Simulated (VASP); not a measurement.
# Ti2Cl (Fd-3m) in VASP: a series of runs

Ti2Cl is run at these levels: PBE; tasks: single point, relaxation of cell and atoms.

Program: VASP 6.6.1. These are calculated values, not measurements. Logs are shortened: lines on timing, memory, paths and dates and some standing lists are left out, and cuts for length are marked.

### Step 1. The cell of the first run

Symmetry: Fd-3m, No. 227, cubic system. The conventional cell has a = 7.771 Å, b = 7.771 Å, c = 7.771 Å, α = 90.00°, β = 90.00°, γ = 90.00°. Within 3.6 Å of Ti (site symmetry -3m) lie 6 Ti at 2.75 Å and 6 Cl at 3.22 Å. Cl (site symmetry -43m) has 12 Ti at 3.22 Å and 4 Cl at 3.37 Å within 4.2 Å.

The cell was generated, and may not be a known phase.

### Step 2. Single point, PBE

Input file INCAR:

```
SYSTEM = Ti2Cl
PREC     = Accurate       ! precision mode
ENCUT    = 520            ! plane-wave cutoff, eV
EDIFF    = 1E-7           ! SCF threshold, eV
ISMEAR   = 0              ! smearing method
SIGMA    = 0.1            ! smearing width, eV
LREAL    = .FALSE.        ! projectors in reciprocal space
LASPH    = .TRUE.         ! aspherical terms in the spheres
NELM     = 80             ! most SCF steps
ALGO     = Normal         ! electronic algorithm
ISIF     = 2              ! what is computed and relaxed
LWAVE    = .FALSE.        ! write WAVECAR
LCHARG   = .TRUE.         ! write CHGCAR
GGA      = PE             ! functional
LELF     = .TRUE.         ! ELF
LVHAR    = .TRUE.       
NBANDS   = 40             ! bands
```

Input file KPOINTS:

```
regular mesh
0
G
  8 8 8
  0 0 0
```

Input file POSCAR:

```
Ti2Cl
1.0
    0.0000000000      3.8855793757      3.8855793757
    3.8855793757      0.0000000000      3.8855793757
    3.8855793757      3.8855793757      0.0000000000
Ti Cl
4 2
Direct
    0.6250000000      0.6250000000      0.6250000000
    0.1250000000      0.6250000000      0.6250000000
    0.6250000000      0.6250000000      0.1250000000
    0.6250000000      0.1250000000      0.6250000000
    0.0000000000      0.0000000000      0.0000000000
    0.2500000000      0.2500000000      0.2500000000
```

Potentials or basis: VASP PAW PBE potentials, release 64 (Ti_sv, Cl).

The run is started by

```bash
cat potpaw_PBE.64/Ti_sv/POTCAR potpaw_PBE.64/Cl/POTCAR > POTCAR
mpirun -np 1 vasp_std > vasp.out
```

OUTCAR:

```text
SYSTEM = Ti2Cl
   PREC = Accurate
   ENCUT = 520
   EDIFF = 1E-7
   ISMEAR = 0
   LREAL = .FALSE.
   LASPH = .TRUE.
   NELM = 80
   ISIF = 2
   GGA = PE

 ion  position               nearest neighbor table
   1  0.625  0.625  0.625-   2 2.75   3 2.75   4 2.75   3 2.75   4 2.75   2 2.75
   2  0.125  0.625  0.625-   1 2.75   3 2.75   4 2.75   1 2.75   3 2.75   4 2.75
   3  0.625  0.625  0.125-   1 2.75   1 2.75   2 2.75   4 2.75   4 2.75   2 2.75
   4  0.625  0.125  0.625-   1 2.75   3 2.75   1 2.75   2 2.75   3 2.75   2 2.75
   5  0.000  0.000  0.000-
   6  0.250  0.250  0.250-

  LATTYP: Found a face centered cubic cell.
 ALAT       =     7.7711587514

  Lattice vectors:

 A1 = (   0.0000000000,   3.8855793757,   3.8855793757)
 A2 = (   3.8855793757,   0.0000000000,   3.8855793757)
 A3 = (   3.8855793757,   3.8855793757,   0.0000000000)

Analysis of symmetry for initial positions (statically):
=====================================================================
 Subroutine PRICEL returns:
 Original cell was already a primitive cell.

 Routine SETGRP: Setting up the symmetry group for a
 face centered cubic supercell.

 Subroutine GETGRP returns: Found 48 space group operations
 (whereof 24 operations were pure point group operations)
 out of a pool of 48 trial point group operations.

The static configuration has the point symmetry T_d .
 The point group associated with its full space group is O_h .

Analysis of symmetry for dynamics (positions and initial velocities):
=====================================================================
 Subroutine PRICEL returns:
 Original cell was already a primitive cell.

 Routine SETGRP: Setting up the symmetry group for a
 face centered cubic supercell.

 Subroutine GETGRP returns: Found 48 space group operations
 (whereof 24 operations were pure point group operations)
 out of a pool of 48 trial point group operations.

The dynamic configuration has the point symmetry T_d .
 The point group associated with its full space group is O_h .

 Subroutine INISYM returns: Found 48 space group operations
 (whereof 24 operations are pure point group operations),
 and found     1 'primitive' translations

----------------------------------------------------------------------------------------

                                     Primitive cell

  volume of cell :     117.3268

[... 97 lines left out ...]
   LREAL  =      F    real-space projection
   EDIFFG = 0.1E-05   stopping-criterion for IOM
   NSW    =      0    number of steps for IOM
   IBRION =     -1    ionic relax: 0-MD 1-quasi-New 2-CG
   NFREE  =      0    steps in history (QN), initial steepest desc. (CG)
   ISIF   =      2    stress and relaxation
   ISYM   =      2    0-nonsym 1-usesym 2-fastsym
   POTIM  = 0.5000    time-step for ionic-motion
   TEBEG  =    0.0;   TEEND  =   0.0 temperature during run
   PSTRESS=    0.0 pullay stress
   NELECT =      62.0000    total number of electrons
   NUPDOWN=      -1.0000    fix difference up-down
   EMIN   =  10.00;   EMAX   =-10.00  energy-range for DOS
   EFERMI =   0.00;   METHOD = LEGACY
   ISMEAR =     0;   SIGMA  =   0.10  broadening in eV -4-tet -1-fermi 0-gaus
   EFERMI_NEDOS =   21; number of points for ismear=-14 and -15
   IALGO  =     38    algorithm
   IMIX   =      4    mixing-type and parameters
     AMIX     =   0.40;   BMIX     =  1.00
     AMIX_MAG =   1.60;   BMIX_MAG =  1.00
  volume/ion in A,a.u.               =      19.55       131.96
  Fermi-wavevector in a.u.,A,eV,Ry     =   1.323548  2.501143 23.834395  1.751779
  Thomas-Fermi vector in A             =   2.453148
   LORBIT       =      0    0 simple, 1 ext, 2 COOP (PROOUT), +10 PAW based schemes
   GGA     = PE    functional components
   LHFCALC =     F    Hartree Fock is set to
   AEXX    =    0.0000 exact exchange contribution
   IVDW    =     0    specifies the selected vdW correction
   LEPSILON=     F    determine dielectric tensor
   LRPA    =     F    only Hartree local field effects (RPA)
 non-spin polarized calculation
 Gauss-broadening in eV      SIGMA  =   0.10
  energy-cutoff  :      520.00
  volume of cell :      117.33
 maximum number of plane-waves:      3180
 NGX is ok and might be reduce to    42

 number of electron      61.9999996 magnetization

 Free energy of the ion-electron system (eV)
  ---------------------------------------------------
  ext. energy  EPLUGINS =         0.00000000
  ---------------------------------------------------
  free energy    TOTEN  =       -31.96472348 eV

  energy without entropy =      -31.90959399  energy(sigma->0) =      -31.93715874

 E-fermi :   7.1543     XC(G=0): -10.4505

 val. band max:        7.1528141747   @ k =   0.5000   0.3750   0.1250
 cond. band min:       7.1574777179   @ k =   0.3750   0.1250   0.0000
 fundamental gap:      0.0046635432
 Fermi energy:         7.1543346687

 k-point     1 :       0.0000    0.0000    0.0000
  band No.  band energies     occupation
      1     -49.6864      2.00000
      2     -49.5312      2.00000
      3     -49.5312      2.00000
      4     -49.5312      2.00000
      5     -26.2636      2.00000
      6     -26.1795      2.00000
[... 1021 lines left out ...]
     39       8.4738      0.00000
     40       8.6196      0.00000

 [... further k-points ...]

------------------------ aborting loop because EDIFF is reached ----------------------------------------

  FORCE on cell =-STRESS in cart. coord.  units (eV):
  Direction    XX          YY          ZZ          XY          YZ          ZX
  --------------------------------------------------------------------------------------
  -------------------------------------------------------------------------------------
  Total       -0.0525927     -0.0525927     -0.0525927      0.0000000     -0.0000000     -0.0000000
  in kB       -0.7181883     -0.7181883     -0.7181883      0.0000000     -0.0000000     -0.0000000
  external PRESSURE =      -0.7181883 kB  Pullay stress =       0.0000000 kB

 VOLUME and BASIS-vectors are now :
 -----------------------------------------------------------------------------
  energy-cutoff  :      520.00
  volume of cell :      117.33
      direct lattice vectors                 reciprocal lattice vectors
     0.000000000  3.885579376  3.885579376    -0.128680938  0.128680938  0.128680938
     3.885579376  0.000000000  3.885579376     0.128680938 -0.128680938  0.128680938
     3.885579376  3.885579376  0.000000000     0.128680938  0.128680938 -0.128680938

 POSITION                                       TOTAL-FORCE (eV/Angst)
 -----------------------------------------------------------------------------------
      4.85697      4.85697      4.85697         0.000000     -0.000000      0.000000
      4.85697      2.91418      2.91418         0.000000     -0.000000      0.000000
      2.91418      2.91418      4.85697         0.000000     -0.000000      0.000000
      2.91418      4.85697      2.91418         0.000000     -0.000000      0.000000
      0.00000      0.00000      0.00000         0.000000      0.000000      0.000000
      1.94279      1.94279      1.94279        -0.000000      0.000000     -0.000000
 -----------------------------------------------------------------------------------
    total drift:                                0.000000      0.000000      0.000000

  FREE ENERGIE OF THE ION-ELECTRON SYSTEM (eV)
  ---------------------------------------------------
  free  energy   TOTEN  =       -31.9647234827 eV

  energy  without entropy=      -31.9095939945  energy(sigma->0) =      -31.93715874
```

stdout:

```text
POSCAR found type information on POSCAR TiCl
 POSCAR found :  2 types and       6 ions
 scaLAPACK will be used
 LDA part: xc-table for (Slater+PW92), standard interpolation
 POSCAR, INCAR and KPOINTS ok, starting setup
 FFT: planning ... GRIDC
 FFT: planning ... GRID_SOFT
 FFT: planning ... GRID
 WAVECAR not read
 entering main loop
```

Run time: 4.1 min. Hardware: 1 thread of Intel Xeon 6975P-C (Granite Rapids), shared host; peak memory 0.31 GiB.

What came out:

```yaml
Free_energy: -31.9647 eV
Pressure: -0.1 GPa
Band_gap_on_the_k_mesh: zero (bands 31 and 32 overlap by 0.42 eV)
```

### Step 3. Relaxation of cell and atoms, PBE

This run uses another cell than the first one, of 19.04 Å³/atom.

Input file INCAR:

```
SYSTEM = Ti2Cl
  PREC = Accurate
  ENCUT = 600
  EDIFF = 1E-6
  ISMEAR = 0
  SIGMA = 0.1
  LREAL = .False.
  LASPH = .True.
  NELM = 100
  ALGO = Normal
  ISIF = 3
  LWAVE = .False.
  LCHARG = .False.
  GGA = PE
  IBRION = 2
  NSW = 100
  EDIFFG = -0.01
```

Input file KPOINTS:

```
regular mesh
0
Gamma
  8 8 8
  0 0 0
```

Edit POSCAR of step 2 so:

```diff
@@ -2,5 +2,5 @@
 1.0
-    0.0000000000      3.8855793757      3.8855793757
-    3.8855793757      0.0000000000      3.8855793757
-    3.8855793757      3.8855793757      0.0000000000
+    0.0000000000      3.8511610900      3.8511610900
+    3.8511610900      0.0000000000      3.8511610900
+    3.8511610900      3.8511610900      0.0000000000
 Ti Cl
```

Potentials or basis: VASP PAW PBE potentials, release 64 (Ti_sv, Cl).

The run is started by

```bash
cat potpaw_PBE.64/Ti_sv/POTCAR potpaw_PBE.64/Cl/POTCAR > POTCAR
mpirun -np 1 vasp_std > vasp.out
```

OUTCAR:

```text
SYSTEM = Ti2Cl
   PREC = Accurate
   ENCUT = 600
   EDIFF = 1E-6
   ISMEAR = 0
   LREAL = .False.
   LASPH = .True.
   NELM = 100
   ISIF = 3
   GGA = PE
   IBRION = 2
   NSW = 100
   EDIFFG = -0.01

 ion  position               nearest neighbor table
   1  0.625  0.625  0.625-   2 2.72   3 2.72   4 2.72   3 2.72   4 2.72   2 2.72
   2  0.125  0.625  0.625-   1 2.72   3 2.72   4 2.72   1 2.72   3 2.72   4 2.72
   3  0.625  0.625  0.125-   1 2.72   1 2.72   2 2.72   4 2.72   4 2.72   2 2.72
   4  0.625  0.125  0.625-   1 2.72   3 2.72   1 2.72   2 2.72   3 2.72   2 2.72
   5  0.000  0.000  0.000-
   6  0.250  0.250  0.250-

  LATTYP: Found a face centered cubic cell.
 ALAT       =     7.7023221800

  Lattice vectors:

 A1 = (   0.0000000000,   3.8511610900,   3.8511610900)
 A2 = (   3.8511610900,   0.0000000000,   3.8511610900)
 A3 = (   3.8511610900,   3.8511610900,   0.0000000000)

Analysis of symmetry for initial positions (statically):
=====================================================================
 Subroutine PRICEL returns:
 Original cell was already a primitive cell.

 Routine SETGRP: Setting up the symmetry group for a
 face centered cubic supercell.
[... 185 lines left out ...]
  --------------------------------------------------------------------------------------
  -------------------------------------------------------------------------------------
  Total        0.9215533      0.9215533      0.9215533      0.0000000      0.0000000      0.0000000
  in kB       12.9248639     12.9248639     12.9248639      0.0000000      0.0000000      0.0000000
  external PRESSURE =      12.9248639 kB  Pullay stress =       0.0000000 kB
[... 67 lines left out ...]
--------------------------------------- Ionic step        3  -------------------------------------------

 number of electron      62.0000005 magnetization

 Free energy of the ion-electron system (eV)
  ---------------------------------------------------
  ext. energy  EPLUGINS =         0.00000000
  ---------------------------------------------------
  free energy    TOTEN  =       -31.96286046 eV

  energy without entropy =      -31.90790814  energy(sigma->0) =      -31.93538430

 E-fermi :   7.1700     XC(G=0): -10.4573

 val. band max:        7.1683325569   @ k =   0.5000   0.3750   0.1250
 cond. band min:       7.1737163517   @ k =   0.3750   0.1250   0.0000
 fundamental gap:      0.0053837949
 Fermi energy:         7.1699599534

 k-point     1 :       0.0000    0.0000    0.0000
  band No.  band energies     occupation
      1     -49.6686      2.00000
      2     -49.5125      2.00000
      3     -49.5125      2.00000
      4     -49.5125      2.00000
      5     -26.2489      2.00000
      6     -26.1624      2.00000
[... 949 lines left out ...]
     36       8.1253      0.00000
     37       8.2936      0.00000

 [... further k-points ...]

------------------------ aborting loop because EDIFF is reached ----------------------------------------

  FORCE on cell =-STRESS in cart. coord.  units (eV):
  Direction    XX          YY          ZZ          XY          YZ          ZX
  --------------------------------------------------------------------------------------
  -------------------------------------------------------------------------------------
  Total        0.0548415      0.0548415      0.0548415     -0.0000000     -0.0000000     -0.0000000
  in kB        0.7499652      0.7499652      0.7499652     -0.0000000     -0.0000000     -0.0000000
  external PRESSURE =       0.7499652 kB  Pullay stress =       0.0000000 kB
[... 21 lines left out ...]
  FREE ENERGIE OF THE ION-ELECTRON SYSTEM (eV)
  ---------------------------------------------------
  free  energy   TOTEN  =       -31.9628604605 eV

  energy  without entropy=      -31.9079081382  energy(sigma->0) =      -31.93538430

 reached required accuracy - stopping structural energy minimisation
```

OSZICAR:

```text
N       E                     dE             d eps       ncg     rms          rms(c)
DAV:   1     0.870010880471E+03    0.87001E+03   -0.33882E+04  2146   0.212E+03
DAV:   2     0.912021864395E+02   -0.77881E+03   -0.76511E+03  2151   0.619E+02
DAV:   3    -0.192192437092E+02   -0.11042E+03   -0.10781E+03  3606   0.191E+02
[... 30 lines left out ...]
DAV:   4    -0.319627443534E+02   -0.29244E-04   -0.64426E-04  3080   0.111E-01    0.400E-02
DAV:   5    -0.319628076980E+02   -0.63345E-04   -0.17580E-04  3124   0.388E-02    0.328E-02
DAV:   6    -0.319628552836E+02   -0.47586E-04   -0.69392E-05  2520   0.496E-02    0.113E-02
DAV:   7    -0.319628600021E+02   -0.47185E-05   -0.75690E-05  2474   0.268E-02    0.613E-03
DAV:   8    -0.319628604605E+02   -0.45838E-06   -0.41525E-06  2163   0.101E-02
   3 F= -.31962860E+02 E0= -.31935384E+02  d E =-.128117E-01
```

CONTCAR:

```text
Ti2Cl
   1.00000000000000
     0.0000000000000000    3.8837345420945693    3.8837345420945693
     3.8837345420945693    0.0000000000000000    3.8837345420945693
     3.8837345420945693    3.8837345420945693   -0.0000000000000000
  Ti              Cl
     4     2
Direct
     0.6250000000000000    0.6250000000000000    0.6250000000000000
     0.1250000000000000    0.6250000000000000    0.6250000000000000
     0.6250000000000000    0.6250000000000000    0.1250000000000000
     0.6250000000000000    0.1250000000000000    0.6250000000000000
     0.0000000000000000    0.0000000000000000    0.0000000000000000
     0.2500000000000000    0.2500000000000000    0.2500000000000000

  0.00000000E+00  0.00000000E+00  0.00000000E+00
  0.00000000E+00  0.00000000E+00  0.00000000E+00
  0.00000000E+00  0.00000000E+00  0.00000000E+00
  0.00000000E+00  0.00000000E+00  0.00000000E+00
  0.00000000E+00  0.00000000E+00  0.00000000E+00
  0.00000000E+00  0.00000000E+00  0.00000000E+00
```

It took 10 min on 1 thread of Intel Xeon 6975P-C (Granite Rapids), shared host; peak memory 0.4 GiB.

What came out:

```
Free energy                           : -31.9629 eV
Relaxed volume                        : 19.53 Å³/atom
Relaxed cell                          : a = 5.492 Å, b = 5.492 Å, c = 5.492 Å, α = 60.00°, β = 60.00°, γ = 60.00°
Space group after relaxing (to 0.1 Å) : Fd-3m (No. 227)
Energy gained by relaxing             : 2.1 meV/atom
Ionic steps                           : 3
Pressure after relaxing               : 0.1 GPa
Band gap on the k mesh                : zero (bands 31 and 32 overlap by 0.42 eV)
```

Step by step:
| step | energy change (eV) | largest force (eV/Å) | pressure (GPa) | volume (Å³) |
| --- | --- | --- | --- | --- |
| 1 | 0.0000 | 0.0000 | 1.29 | 114.24 |
| 2 | -0.0126 | 0.0000 | 0.20 | 116.79 |
| 3 | -0.0128 | 0.0000 | 0.07 | 117.16 |

Final structure:
```cif
data_structure
_symmetry_space_group_name_H-M 'P 1'
_symmetry_Int_Tables_number 1
_cell_length_a 5.4924
_cell_length_b 5.4924
_cell_length_c 5.4924
_cell_angle_alpha 60.000
_cell_angle_beta 60.000
_cell_angle_gamma 60.000
_cell_volume 117.16
loop_
_atom_site_label
_atom_site_type_symbol
_atom_site_fract_x
_atom_site_fract_y
_atom_site_fract_z
_atom_site_occupancy
Ti1 Ti 0.62500 0.62500 0.62500 1
Ti2 Ti 0.12500 0.62500 0.62500 1
Ti3 Ti 0.62500 0.62500 0.12500 1
Ti4 Ti 0.62500 0.12500 0.62500 1
Cl1 Cl 0.00000 0.00000 0.00000 1
Cl2 Cl 0.25000 0.25000 0.25000 1
```

Levels at points of the mesh, in eV from the Fermi level:
| k point | band 29 | band 30 | band 31 | band 32 | band 33 | band 34 |
| --- | --- | --- | --- | --- | --- | --- |
| (0.00, 0.00, 0.00) | -1.19 | -0.55 | -0.55 | 0.73 | 0.73 | 0.73 |
| (0.50, 0.00, 0.00) | -0.71 | -0.06 | 0.33 | 0.33 | 0.41 | 0.41 |
| (0.50, 0.50, 0.00) | -0.15 | -0.15 | 0.16 | 0.16 | 0.53 | 0.53 |
